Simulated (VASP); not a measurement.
# InF (F-43m) in VASP: elastic constants with LDA

Aim: the elastic constants of InF with LDA.

Program: VASP 6.6.1. These are calculated values, not measurements. Logs are shortened: lines on timing, memory, paths and dates and some standing lists are left out, and cuts for length are marked.

**1. The cell of the first run**

It takes space group F-43m (No. 216, cubic). Conventional cell: a = 5.594 Å, b = 5.594 Å, c = 5.594 Å, α = 90.00°, β = 90.00°, γ = 90.00°. In (site symmetry -43m) has 4 F at 2.42 Å within 3.2 Å. F (site symmetry -43m) has 4 In at 2.42 Å within 3.2 Å.

**2. Elastic constants, LDA**

INCAR

```
SYSTEM = InF
PREC     = Accurate       ! precision mode
ENCUT    = 600            ! plane-wave cutoff, eV
EDIFF    = 1E-8           ! SCF threshold, eV
ISMEAR   = 0              ! smearing method
SIGMA    = 0.01           ! smearing width, eV
LREAL    = .False.        ! projectors in reciprocal space
LASPH    = .True.         ! aspherical terms in the spheres
NELM     = 80             ! most SCF steps
ALGO     = Normal         ! electronic algorithm
ISIF     = 3              ! what is computed and relaxed
LWAVE    = .False.        ! write WAVECAR
LCHARG   = .False.        ! write CHGCAR
NBANDS   = 17             ! bands
IBRION   = 6              ! ionic algorithm
NFREE    = 2            
POTIM    = 0.015          ! step
NSW      = 1              ! ionic steps
```

KPOINTS

```
Automatic mesh
0
Gamma
  8 8 8
  0 0 0
```

POSCAR

```
InF
1.0
    0.0000000000      2.7968000000      2.7968000000
    2.7968000000      0.0000000000      2.7968000000
    2.7968000000      2.7968000000      0.0000000000
In F
1 1
Direct
    0.0000000000      0.0000000000      0.0000000000
    0.2500000000      0.2500000000      0.2500000000
```

Potentials or basis: VASP PAW LDA potentials, release 64 (In_d, F).

Started as:

```sh
$ cat potpaw_LDA.64/In_d/POTCAR potpaw_LDA.64/F/POTCAR > POTCAR
$ mpirun -np 1 vasp_std > vasp.out
```

OUTCAR:

```text
SYSTEM = InF
   PREC = Accurate
   ENCUT = 600
   EDIFF = 1E-8
   ISMEAR = 0
   LREAL = .False.
   LASPH = .True.
   NELM = 80
   ISIF = 3
   IBRION = 6
   NFREE = 2
   POTIM = 0.015
   NSW = 1

 ion  position               nearest neighbor table
   1  0.000  0.000  0.000-   2 2.42   2 2.42   2 2.42   2 2.42
   2  0.250  0.250  0.250-   1 2.42   1 2.42   1 2.42   1 2.42

  LATTYP: Found a face centered cubic cell.
 ALAT       =     5.5936000000

  Lattice vectors:

 A1 = (   0.0000000000,   2.7968000000,   2.7968000000)
 A2 = (   2.7968000000,   0.0000000000,   2.7968000000)
 A3 = (   2.7968000000,   2.7968000000,   0.0000000000)

Analysis of symmetry for initial positions (statically):
=====================================================================
 Subroutine PRICEL returns:
 Original cell was already a primitive cell.

 Routine SETGRP: Setting up the symmetry group for a
 face centered cubic supercell.

 Subroutine GETGRP returns: Found 24 space group operations
 (whereof 24 operations were pure point group operations)
 out of a pool of 48 trial point group operations.

The static configuration has the point symmetry T_d .

Analysis of symmetry for dynamics (positions and initial velocities):
=====================================================================
 Subroutine PRICEL returns:
 Original cell was already a primitive cell.

 Routine SETGRP: Setting up the symmetry group for a
 face centered cubic supercell.

 Subroutine GETGRP returns: Found 24 space group operations
 (whereof 24 operations were pure point group operations)
 out of a pool of 48 trial point group operations.

The dynamic configuration has the point symmetry T_d .

 Subroutine INISYM returns: Found 24 space group operations
 (whereof 24 operations are pure point group operations),
 and found     1 'primitive' translations

----------------------------------------------------------------------------------------

                                     Primitive cell

  volume of cell :      43.7536

  direct lattice vectors                    reciprocal lattice vectors
     0.000000000  2.796800000  2.796800000    -0.178775744  0.178775744  0.178775744
     2.796800000  0.000000000  2.796800000     0.178775744 -0.178775744  0.178775744
     2.796800000  2.796800000  0.000000000     0.178775744  0.178775744 -0.178775744

  length of vectors
     3.955272491  3.955272491  3.955272491     0.309648671  0.309648671  0.309648671

  position of ions in fractional coordinates (direct lattice)
     0.000000000  0.000000000  0.000000000
     0.250000000  0.250000000  0.250000000

  ion indices of the primitive-cell ions
   primitive index   ion index
                 1           1
                 2           2

----------------------------------------------------------------------------------------

 KPOINTS: Automatic mesh

Automatic generation of k-mesh.
 Grid dimensions read from file:
 generate k-points for:    8    8    8

 Generating k-lattice:

  Cartesian coordinates                     Fractional coordinates (reciprocal lattice)
[... 102 lines left out ...]

 Free energy of the ion-electron system (eV)
  ---------------------------------------------------
  ext. energy  EPLUGINS =         0.00000000
  ---------------------------------------------------
  free energy    TOTEN  =        -8.32300160 eV

  energy without entropy =       -8.32300160  energy(sigma->0) =       -8.32300160

------------------------ aborting loop because EDIFF is reached ----------------------------------------

  FORCE on cell =-STRESS in cart. coord.  units (eV):
  Direction    XX          YY          ZZ          XY          YZ          ZX
  --------------------------------------------------------------------------------------
  -------------------------------------------------------------------------------------
  Total        0.6778921      0.6778921      0.6778921      0.0000000      0.0000000     -0.0000000
  in kB       24.8231516     24.8231516     24.8231516      0.0000000      0.0000000     -0.0000000
  external PRESSURE =      24.8231516 kB  Pullay stress =       0.0000000 kB
[... 89 lines left out ...]
  FREE ENERGIE OF THE ION-ELECTRON SYSTEM (eV)
  ---------------------------------------------------
  free  energy   TOTEN  =        -8.3116262078 eV

  energy  without entropy=       -8.3116262078  energy(sigma->0) =       -8.31162621

[... ionic steps 4 to 14 ...]

--------------------------------------- Ionic step       15  -------------------------------------------

 number of electron      20.0000011 magnetization

------------------------ aborting loop because EDIFF is reached ----------------------------------------
[... 67 lines left out ...]
--------------------------------------- Ionic step       17  -------------------------------------------

 number of electron      20.0000006 magnetization

 Free energy of the ion-electron system (eV)
  ---------------------------------------------------
  ext. energy  EPLUGINS =         0.00000000
  ---------------------------------------------------
  free energy    TOTEN  =        -8.32281444 eV

  energy without entropy =       -8.32281444  energy(sigma->0) =       -8.32281444

 E-fermi :   3.7302     XC(G=0):  -9.3702

 val. band max:        3.6084869135   @ k =   0.5000   0.5000   0.0000
 cond. band min:       4.4382288298   @ k =   0.5000   0.5000   0.0000
 fundamental gap:      0.8297419163
 Fermi energy:         3.7301672017

 k-point     1 :       0.0000    0.0000    0.0000
  band No.  band energies     occupation
      1     -19.6421      2.00000
      2     -10.2996      2.00000
      3     -10.2979      2.00000
      4     -10.2965      2.00000
      5     -10.1734      2.00000
      6     -10.1734      2.00000
[... 457 lines left out ...]
      4     -10.1700      2.00000
      5     -10.1493      2.00000
      6     -10.0729      2.00000
[... 9 lines left out ...]
     16      17.1062      0.00000
     17      18.4557      0.00000

 [... further k-points ...]

------------------------ aborting loop because EDIFF is reached ----------------------------------------

  FORCE on cell =-STRESS in cart. coord.  units (eV):
  Direction    XX          YY          ZZ          XY          YZ          ZX
  --------------------------------------------------------------------------------------
  -------------------------------------------------------------------------------------
  Total        0.6787189      0.6791180      0.6791180      0.0000000      0.0398000      0.0000000
  in kB       24.8534272     24.8680419     24.8680419      0.0000000      1.4574018      0.0000000
  external PRESSURE =      24.8631703 kB  Pullay stress =       0.0000000 kB
[... 17 lines left out ...]
  FREE ENERGIE OF THE ION-ELECTRON SYSTEM (eV)
  ---------------------------------------------------
  free  energy   TOTEN  =        -8.3228144390 eV

  energy  without entropy=       -8.3228144390  energy(sigma->0) =       -8.32281444

 INTERNAL STRAIN TENSORS FROM STRAINED CELLS
 ============================================

 INTERNAL STRAIN TENSOR FOR ION    1 for displacements in x,y,z  (eV/Angst):
          X           Y           Z          XY          YZ          ZX
  --------------------------------------------------------------------------------
  x     0.00000     0.00000     0.00000     0.00000     2.65012    -0.00000
  y    -0.00000     0.00000    -0.00000    -0.00000    -0.00000     2.64929
  z    -0.00000     0.00000     0.00000     2.65075    -0.00000    -0.00000

 INTERNAL STRAIN TENSORS FROM DISPLACED ATOMS
 ============================================

 INTERNAL STRAIN TENSOR FOR ION    1 for displacements in x,y,z  (eV/Angst):
          X           Y           Z          XY          YZ          ZX
  --------------------------------------------------------------------------------
  x     0.00000     0.00000     0.00000     0.00000     2.65091     0.00000
  y     0.00000     0.00000     0.00000     0.00000    -0.00000     2.65091
  z     0.00000     0.00000     0.00000     2.65091     0.00000    -0.00000

 INTERNAL STRAIN TENSOR FOR ION    2 for displacements in x,y,z  (eV/Angst):
          X           Y           Z          XY          YZ          ZX
  --------------------------------------------------------------------------------
  x     0.00000     0.00000     0.00000    -0.00000    -2.65212     0.00000
  y     0.00000     0.00000     0.00000     0.00000     0.00000    -2.65212
  z     0.00000     0.00000     0.00000    -2.65212     0.00000     0.00000

 Eigenvectors and eigenvalues of the dynamical matrix
 ----------------------------------------------------

   1 f  =    4.935345 THz    31.009684 2PiTHz  164.625373 cm-1    20.410936 meV
             X         Y         Z           dx          dy          dz
      0.000000  0.000000  0.000000    -0.060321   -0.370381   -0.000000
      1.398400  1.398400  1.398400     0.148996    0.914866   -0.000000
[... 21 lines left out ...]
   6 f/i=    0.008133 THz     0.051099 2PiTHz    0.271276 cm-1     0.033634 meV
             X         Y         Z           dx          dy          dz
      0.000000  0.000000  0.000000     0.083891    0.115262    0.915891
      1.398400  1.398400  1.398400     0.033963    0.046664    0.370796

--------------------------------------------------------------------------------------------------------

 ELASTIC MODULI CONTR FROM IONIC RELAXATION (kBar)
 Direction    XX          YY          ZZ          XY          YZ          ZX
 --------------------------------------------------------------------------------
 XX           0.0000      0.0000      0.0000      0.0000      0.0000      0.0000
 YY           0.0000      0.0000      0.0000      0.0000      0.0000      0.0000
 ZZ           0.0000      0.0000      0.0000      0.0000      0.0000      0.0000
 XY           0.0000      0.0000      0.0000   -159.0037      0.0000      0.0000
 YZ           0.0000      0.0000      0.0000      0.0000   -159.0037     -0.0000
 ZX           0.0000      0.0000      0.0000      0.0000     -0.0000   -159.0037
 --------------------------------------------------------------------------------

 TOTAL ELASTIC MODULI (kBar)
 Direction    XX          YY          ZZ          XY          YZ          ZX
 --------------------------------------------------------------------------------
 XX         361.9972    434.6863    434.6863      0.0000      0.0000     -0.0000
 YY         434.6863    361.9972    434.6863      0.0000      0.0000      0.0000
 ZZ         434.6863    434.6863    361.9972      0.0000     -0.0000      0.0000
 XY           0.0000      0.0000      0.0000   -187.0428      0.0000      0.0000
 YZ           0.0000      0.0000     -0.0000      0.0000   -187.0428     -0.0000
 ZX          -0.0000      0.0000      0.0000      0.0000     -0.0000   -187.0428
 --------------------------------------------------------------------------------
```

It took 9.2 min on 1 thread of Intel Xeon 6975P-C, shared host; peak memory 0.35 GiB.

What came out:

* Elastic constants C11, C12, C44: 39, 46, -19 GPa
* Voigt bulk modulus: 44 GPa
* Highest phonon frequency at Γ, LO-TO splitting left out: 165 cm⁻¹

Phonon frequencies in cm⁻¹ (negative: imaginary):
```
              q point        frequencies
(0.000, 0.000, 0.000)  0 0 0 165 165 165
```

Elastic tensor in Voigt notation (GPa, in the Cartesian axes of the cell as first typed):
```
 39  46  46   0   0   0
 46  39  46   0   0   0
 46  46  39   0   0   0
  0   0   0 -19   0   0
  0   0   0   0 -19   0
  0   0   0   0   0 -19
```

Clamped-ion elastic tensor (GPa):
```
39 46 46  0  0  0
46 39 46  0  0  0
46 46 39  0  0  0
 0  0  0 -3  0  0
 0  0  0  0 -3  0
 0  0  0  0  0 -3
```

On the elastic constants: the cell is under a pressure of 2.5 GPa, the mean of the first three numbers on the first "in kB" line of OUTCAR. By the convention of its IBRION = 6 tables, VASP leaves the pressure out of the nine constants of the upper-left block (C11, C12, …, C33). The slopes of stress against strain, which give the moduli and decide stability, include it. So 2.5 GPa was added to those nine, and the others, such as C44, are unchanged. That makes C11 39 GPa in place of 36, and the Voigt bulk modulus 44 GPa in place of 41. The table in the OUTCAR excerpt is as VASP printed it.

Caveat: the cell is under stress, which shifts elastic constants; the elastic tensor has a negative eigenvalue, so either the cell is unstable as it stands or the mesh is too thin; spin-orbit coupling is left out, which moves the levels of the heavy elements.
